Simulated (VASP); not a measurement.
# V (Fd-3m) in VASP: a series of runs

Runs on V. Level: PBE. Tasks: single point.

All numbers are computed with VASP 6.6.1; they aren't measurements. Logs are shortened: lines on timing, memory, paths and dates and some standing lists are left out, and cuts for length are marked.

### Step 1. The cell of the first run

Symmetry: Fd-3m, No. 227, cubic system. The conventional cell has a = 5.467 Å, b = 5.467 Å, c = 5.467 Å, α = 90.00°, β = 90.00°, γ = 90.00°. V (site symmetry -43m) has 4 V at 2.37 Å within 3.1 Å.

This isn't the form of V at room conditions, which is bcc.

### Step 2. Single point, PBE, collinear spin, antiferromagnetic start

File INCAR:

```
PREC = Accurate
ENCUT = 520
EDIFF = 1E-7
ISMEAR = -1
SIGMA = 0.08
LREAL = F
LASPH = T
NELM = 150
ALGO = Normal
ISIF = 2
LWAVE = F
LCHARG = F
ISPIN = 2
MAGMOM = 1.5 -1.5
LORBIT = 11
LMAXMIX = 4
GGA = PE
NBANDS = 24
```

File KPOINTS:

```
regular mesh
0
Gamma
  10 10 10
```

File POSCAR:

```
V
1.0
    0.0000000000      2.7334772468      2.7334772468
    2.7334772468      0.0000000000      2.7334772468
    2.7334772468      2.7334772468      0.0000000000
V
2
Direct
    0.0000000000      0.0000000000      0.0000000000
    0.2500000000      0.2500000000      0.2500000000
```

Potentials or basis: VASP PAW PBE potentials, release 64 (V_sv).

The run is started by

```console
$ cat potpaw_PBE.64/V_sv/POTCAR > POTCAR
$ mpirun -np 1 vasp_std > vasp.out
```

OUTCAR:

```text
PREC = Accurate
   ENCUT = 520
   EDIFF = 1E-7
   ISMEAR = -1
   LREAL = F
   LASPH = T
   NELM = 150
   ISIF = 2
   ISPIN = 2
   LORBIT = 11
   GGA = PE

 ion  position               nearest neighbor table
   1  0.000  0.000  0.000-   2 2.37   2 2.37   2 2.37   2 2.37
   2  0.250  0.250  0.250-   1 2.37   1 2.37   1 2.37   1 2.37

  LATTYP: Found a face centered cubic cell.
 ALAT       =     5.4669544936

  Lattice vectors:

 A1 = (   0.0000000000,   2.7334772468,   2.7334772468)
 A2 = (   2.7334772468,   0.0000000000,   2.7334772468)
 A3 = (   2.7334772468,   2.7334772468,   0.0000000000)

Analysis of symmetry for initial positions (statically):
=====================================================================
 Subroutine PRICEL returns:
 Original cell was already a primitive cell.

 Routine SETGRP: Setting up the symmetry group for a
 face centered cubic supercell.

 Subroutine GETGRP returns: Found 48 space group operations
 (whereof 24 operations were pure point group operations)
 out of a pool of 48 trial point group operations.

The static configuration has the point symmetry T_d .
 The point group associated with its full space group is O_h .

Analysis of symmetry for dynamics (positions and initial velocities):
=====================================================================
 Subroutine PRICEL returns:
 Original cell was already a primitive cell.

 Routine SETGRP: Setting up the symmetry group for a
 face centered cubic supercell.

 Subroutine GETGRP returns: Found 48 space group operations
 (whereof 24 operations were pure point group operations)
 out of a pool of 48 trial point group operations.

The dynamic configuration has the point symmetry T_d .
 The point group associated with its full space group is O_h .

Analysis of structural, dynamic, and magnetic symmetry:
=====================================================================
 Subroutine PRICEL returns:
 Original cell was already a primitive cell.

 Routine SETGRP: Setting up the symmetry group for a
 face centered cubic supercell.

 Subroutine GETGRP returns: Found 48 space group operations
 (whereof 24 operations were pure point group operations)
 out of a pool of 48 trial point group operations.

The overall configuration has the point symmetry T_d .
 The point group associated with its full space group is O_h .

 Subroutine INISYM returns: Found 48 space group operations
 (whereof 24 operations are pure point group operations),
 and found     1 'primitive' translations

----------------------------------------------------------------------------------------

                                     Primitive cell

  volume of cell :      40.8485

  direct lattice vectors                    reciprocal lattice vectors
     0.000000000  2.733477247  2.733477247    -0.182917198  0.182917198  0.182917198
     2.733477247  0.000000000  2.733477247     0.182917198 -0.182917198  0.182917198
     2.733477247  2.733477247  0.000000000     0.182917198  0.182917198 -0.182917198

  length of vectors
     3.865720595  3.865720595  3.865720595     0.316821881  0.316821881  0.316821881

  position of ions in fractional coordinates (direct lattice)
     0.000000000  0.000000000  0.000000000
     0.250000000  0.250000000  0.250000000

  ion indices of the primitive-cell ions
   primitive index   ion index
                 1           1
                 2           2

----------------------------------------------------------------------------------------

 KPOINTS: regular mesh

Automatic generation of k-mesh.
 Grid dimensions read from file:
 generate k-points for:   10   10   10

 Generating k-lattice:

  Cartesian coordinates                     Fractional coordinates (reciprocal lattice)
    -0.018291720  0.018291720  0.018291720     0.100000000  0.000000000  0.000000000
     0.018291720 -0.018291720  0.018291720     0.000000000  0.100000000  0.000000000
     0.018291720  0.018291720 -0.018291720     0.000000000  0.000000000  0.100000000

  Length of vectors
     0.031682188  0.031682188  0.031682188

  Shift w.r.t. Gamma in fractional coordinates (k-lattice)
     0.000000000  0.000000000  0.000000000

 Subroutine IBZKPT returns following result:
 ===========================================

 Found     47 irreducible k-points:

 Following reciprocal coordinates:
            Coordinates               Weight
  0.000000  0.000000  0.000000      1.000000
  0.100000  0.000000  0.000000      8.000000
  0.200000  0.000000  0.000000      8.000000
  0.300000  0.000000  0.000000      8.000000
  0.400000  0.000000  0.000000      8.000000
  0.500000  0.000000  0.000000      4.000000
[... 16 lines left out ...]
  0.300000  0.300000  0.000000      6.000000
  0.400000  0.300000  0.000000     24.000000
 [... further k-points ...]
   k-points           NKPTS =     47   k-points in BZ     NKDIM =     47   number of bands    NBANDS=     24
   number of dos      NEDOS =    301   number of ions     NIONS =      2
   total plane-waves  NPLWV =  27000
   dimension x,y,z NGX =    30 NGY =   30 NGZ =   30
   dimension x,y,z NGXF=    60 NGYF=   60 NGZF=   60
   ions per type =               2
   NGX,Y,Z   is equivalent  to a cutoff of  12.90, 12.90, 12.90 a.u.
   NGXF,Y,Z  is equivalent  to a cutoff of  25.80, 25.80, 25.80 a.u.
 SYSTEM =  unknown system
   PREC   = accura    normal or accurate (medium, high low for compatibility)
   ISTART =      0    job   : 0-new  1-cont  2-samecut
   ICHARG =      2    charge: 1-file 2-atom 10-const
   ISPIN  =      2    spin polarized calculation?
   LNONCOLLINEAR =      F non collinear calculations
   LSORBIT =      F    spin-orbit coupling
   LASPH  =      T    aspherical Exc in radial PAW
   ENCUT  =  520.0 eV  38.22 Ry    6.18 a.u.   7.19  7.19  7.19*2*pi/ulx,y,z
   NELM   =    150;   NELMIN=  2; NELMDL= -5     # of ELM steps
   EDIFF  = 0.1E-06   stopping-criterion for ELM
   LREAL  =      F    real-space projection
   EDIFFG = 0.1E-05   stopping-criterion for IOM
   NSW    =      0    number of steps for IOM
   IBRION =     -1    ionic relax: 0-MD 1-quasi-New 2-CG
   NFREE  =      0    steps in history (QN), initial steepest desc. (CG)
   ISIF   =      2    stress and relaxation
   ISYM   =      2    0-nonsym 1-usesym 2-fastsym
   POTIM  = 0.5000    time-step for ionic-motion
   TEBEG  =    0.0;   TEEND  =   0.0 temperature during run
   PSTRESS=    0.0 pullay stress
   NELECT =      26.0000    total number of electrons
   NUPDOWN=      -1.0000    fix difference up-down
   EMIN   =  10.00;   EMAX   =-10.00  energy-range for DOS
   EFERMI =   0.00;   METHOD = LEGACY
   ISMEAR =    -1;   SIGMA  =   0.08  broadening in eV -4-tet -1-fermi 0-gaus
   EFERMI_NEDOS =   21; number of points for ismear=-14 and -15
   IALGO  =     38    algorithm
   IMIX   =      4    mixing-type and parameters
     AMIX     =   0.40;   BMIX     =  1.00
     AMIX_MAG =   1.60;   BMIX_MAG =  1.00
  volume/ion in A,a.u.               =      20.42       137.83
  Fermi-wavevector in a.u.,A,eV,Ry     =   1.408231  2.661170 26.981901  1.983114
  Thomas-Fermi vector in A             =   2.530409
   LORBIT       =     11    0 simple, 1 ext, 2 COOP (PROOUT), +10 PAW based schemes
   GGA     = PE    functional components
   LHFCALC =     F    Hartree Fock is set to
   AEXX    =    0.0000 exact exchange contribution
   IVDW    =     0    specifies the selected vdW correction
   LEPSILON=     F    determine dielectric tensor
   LRPA    =     F    only Hartree local field effects (RPA)
 spin polarized calculation
  energy-cutoff  :      520.00
  volume of cell :       40.85
 maximum number of plane-waves:      1113
 NGX is ok and might be reduce to    30
   NGX = 15   NGY = 15   NGZ = 15

 number of electron      25.9999990 magnetization      -0.0000000

 number of electron      25.9999990 magnetization       0.0000000

 Free energy of the ion-electron system (eV)
  ---------------------------------------------------
  ext. energy  EPLUGINS =         0.00000000
  ---------------------------------------------------
  free energy    TOTEN  =       -13.19814395 eV

  energy without entropy =      -13.07044265  energy(sigma->0) =      -13.13429330

 E-fermi :   5.3364     XC(G=0): -10.4446

 val. band max:        5.3325449765   @ k =   0.5000   0.3000   0.0000
 cond. band min:       5.3453223507   @ k =  -0.3000   0.4000   0.1000
 fundamental gap:      0.0127773742
 Fermi energy:         5.3363629334

 spin component 1

 k-point     1 :       0.0000    0.0000    0.0000
  band No.  band energies     occupation
      1     -58.3473      1.00000
      2     -57.8964      1.00000
      3     -32.3732      1.00000
      4     -32.3732      1.00000
      5     -32.3732      1.00000
      6     -31.7075      1.00000
[... 16 lines left out ...]
     23      17.9520      0.00000
     24      18.2398      0.00000
[... 598 lines left out ...]
      2     -58.0232      1.00000
      3     -32.5084      1.00000
      4     -32.5018      1.00000
      5     -32.2009      1.00000
      6     -31.8932      1.00000
[... 16 lines left out ...]
     23      15.6527      0.00000
     24      16.7479      0.00000

 [... further k-points ...]

 spin component 2

 k-point     1 :       0.0000    0.0000    0.0000
  band No.  band energies     occupation
      1     -58.3473      1.00000
      2     -57.8964      1.00000
      3     -32.3732      1.00000
      4     -32.3732      1.00000
      5     -32.3732      1.00000
      6     -31.7075      1.00000
[... 16 lines left out ...]
     23      17.9520      0.00000
     24      18.2398      0.00000
[... 598 lines left out ...]
      2     -58.0232      1.00000
      3     -32.5084      1.00000
      4     -32.5018      1.00000
      5     -32.2009      1.00000
      6     -31.8932      1.00000
[... 16 lines left out ...]
     23      15.6527      0.00000
     24      16.7479      0.00000

 [... further k-points ...]

------------------------ aborting loop because EDIFF is reached ----------------------------------------

  FORCE on cell =-STRESS in cart. coord.  units (eV):
  Direction    XX          YY          ZZ          XY          YZ          ZX
  --------------------------------------------------------------------------------------
  -------------------------------------------------------------------------------------
  Total       -1.1460148     -1.1460148     -1.1460148     -0.0000000     -0.0000000      0.0000000
  in kB      -44.9494554    -44.9494554    -44.9494554     -0.0000000     -0.0000000      0.0000000
  external PRESSURE =     -44.9494554 kB  Pullay stress =       0.0000000 kB

 VOLUME and BASIS-vectors are now :
 -----------------------------------------------------------------------------
  energy-cutoff  :      520.00
  volume of cell :       40.85
      direct lattice vectors                 reciprocal lattice vectors
     0.000000000  2.733477247  2.733477247    -0.182917198  0.182917198  0.182917198
     2.733477247  0.000000000  2.733477247     0.182917198 -0.182917198  0.182917198
     2.733477247  2.733477247  0.000000000     0.182917198  0.182917198 -0.182917198

 POSITION                                       TOTAL-FORCE (eV/Angst)
 -----------------------------------------------------------------------------------
      0.00000      0.00000      0.00000         0.000000     -0.000000     -0.000000
      1.36674      1.36674      1.36674        -0.000000      0.000000      0.000000
 -----------------------------------------------------------------------------------
    total drift:                                0.000000     -0.000000      0.000000

  FREE ENERGIE OF THE ION-ELECTRON SYSTEM (eV)
  ---------------------------------------------------
  free  energy   TOTEN  =       -13.1981439485 eV

  energy  without entropy=      -13.0704426452  energy(sigma->0) =      -13.13429330

 total charge

# of ion       s       p       d       tot
------------------------------------------
    1        2.365   6.061   3.277  11.704
    2        2.365   6.061   3.277  11.704
--------------------------------------------------
tot          4.731  12.123   6.555  23.409

 magnetization (x)

# of ion       s       p       d       tot
------------------------------------------
    1        0.000   0.000  -0.000  -0.000
    2       -0.000  -0.000   0.000   0.000
--------------------------------------------------
tot          0.000   0.000   0.000   0.000
```

Wall time 5.6 min (1 thread of Intel Xeon 8259CL, shared host); peak memory 0.22 GiB.

What came out:

```
Free energy                                           : -13.1981 eV
Pressure                                              : -4.5 GPa
Band gap on the k mesh                                : zero (filled and empty bands overlap)
Net moment                                            : 0.00 μB per cell
Valence electrons inside the program's atomic spheres : V 11.70
```

Levels at points of the mesh, in eV from the Fermi level:
Spin up:
```csv
k point,band 11,band 12,band 13,band 14,band 15,band 16
"(0.00, 0.00, 0.00)",-0.85,-0.47,-0.47,-0.47,1.41,1.41
"(0.50, 0.00, 0.00)",-0.80,-0.80,-0.45,-0.45,0.18,2.14
"(0.50, 0.50, 0.00)",-0.35,-0.35,0.01,0.01,1.22,1.22
```
Spin down:
| k point | band 11 | band 12 | band 13 | band 14 | band 15 | band 16 |
| --- | --- | --- | --- | --- | --- | --- |
| (0.00, 0.00, 0.00) | -0.85 | -0.47 | -0.47 | -0.47 | 1.41 | 1.41 |
| (0.50, 0.00, 0.00) | -0.80 | -0.80 | -0.45 | -0.45 | 0.18 | 2.14 |
| (0.50, 0.50, 0.00) | -0.35 | -0.35 | 0.01 | 0.01 | 1.22 | 1.22 |

Caveat: the cell stands under tension.

### Step 3. Single point, PBE, non-collinear spin, typed start, spin-orbit coupling

File INCAR:

```
ALGO = Normal
EDIFF = 1E-6
ENCUT = 520
GGA = PE
GGA_COMPAT = False
ISIF = 2
ISMEAR = -1
LASPH = True
LCHARG = False
LMAXMIX = 4
LORBIT = 11
LORBMOM = True
LREAL = False
LSORBIT = True
LWAVE = False
MAGMOM = 0 0 1.5 0 0 1.5
NBANDS = 38
NELM = 150
PREC = Accurate
SIGMA = 0.08
```

File KPOINTS:

```
k-points
0
Gamma
  10 10 10
```

POSCAR is that of step 2.

Potentials or basis: VASP PAW PBE potentials, release 64 (V_sv).

The run is started by

```console
$ cat potpaw_PBE.64/V_sv/POTCAR > POTCAR
$ mpirun -np 1 vasp_ncl > vasp.out
```

It took 24 min on 1 thread of Intel Xeon 8259CL, shared host; peak memory 0.48 GiB.

Results (log left out):

- Free energy: -13.4447 eV
- Pressure: 0.3 GPa
- Net moment: 3.75 μB per cell
- Valence electrons inside the program's atomic spheres: V 11.66

Moments on the atoms (μB; x, y, z):
```
V   0.00 0.00 1.70
V   0.00 0.00 1.70
```
